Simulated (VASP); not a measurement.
# Cr: relaxation of shape and atoms at fixed volume with PBE

The system is Cr.

```
Cr
1.0
     1.40940   -1.40940    1.41029
    -1.40940    1.40940    1.41029
    -2.81903   -2.81903    0.00000
Cr
2
Direct
  0.00000 0.00000 0.00000
  0.50000 0.50000 0.50000
```

This cell differs from its parent crystal: volume scaled by 0.97.

```json
{"Program": "VASP 6.6.1", "Task": "relaxation of shape and atoms at fixed volume", "Functional": "PBE", "Potentials or basis": "VASP PAW PBE potentials, release 64 (Cr_pv)", "Cutoff": "500 eV", "k mesh": "18 × 18 × 10", "Occupations": "gaussian, width 0.1 eV", "Spin": "no spin polarisation", "Dipole correction": "no", "Further INCAR settings": "ALGO = Normal; EDIFF = 1e-07; IBRION = 2; EDIFFG = -0.01; NSW = 50; ISIF = 4"}
```

* Pressure after relaxing: 7.7 GPa
* Band gap on the k mesh: zero (band 12 reaches 12.76 eV, above the bottom of band 13 at 10.78 eV)

Final structure:
```
Cr
1.0
     1.40940   -1.40940    1.41029
    -1.40940    1.40940    1.41029
    -2.81903   -2.81903    0.00000
Cr
2
Direct
  0.00000 0.00000 0.00000
  0.50000 0.50000 0.50000
```

Levels at points of the mesh, in eV from the Fermi level:
| k point | band 9 | band 10 | band 11 | band 12 | band 13 | band 14 | band 15 | band 16 |
| --- | --- | --- | --- | --- | --- | --- | --- | --- |
| (0.00, 0.00, 0.00) | -2.59 | -0.98 | -0.97 | -0.97 | 1.16 | 1.16 | 1.17 | 1.18 |
| (0.50, 0.00, 0.00) | -2.51 | -2.51 | -1.70 | -1.70 | 0.94 | 0.94 | 1.66 | 1.66 |
| (0.50, 0.50, 0.00) | -4.52 | -2.59 | 1.17 | 1.18 | 1.52 | 2.53 | 2.53 | 2.53 |
| (0.00, 0.00, 0.50) | -1.84 | -1.84 | -1.29 | -1.29 | 0.76 | 0.76 | 0.82 | 0.82 |
| (0.50, 0.00, 0.50) | -2.58 | -2.58 | 1.17 | 1.17 | 1.17 | 1.17 | 1.52 | 1.52 |
| (0.50, 0.50, 0.50) | -2.92 | -2.92 | -0.54 | -0.54 | 0.38 | 0.38 | 2.73 | 2.73 |

Wall time 3.9 min on 1 thread of Intel Xeon 8259CL (shared host), peak memory 0.27 GiB.

Caveat: the relaxation stopped at its first step, so nothing moved; the run has no spin polarisation. Spin polarisation is off, so any magnetic state and its effect on volume and gap are missing.
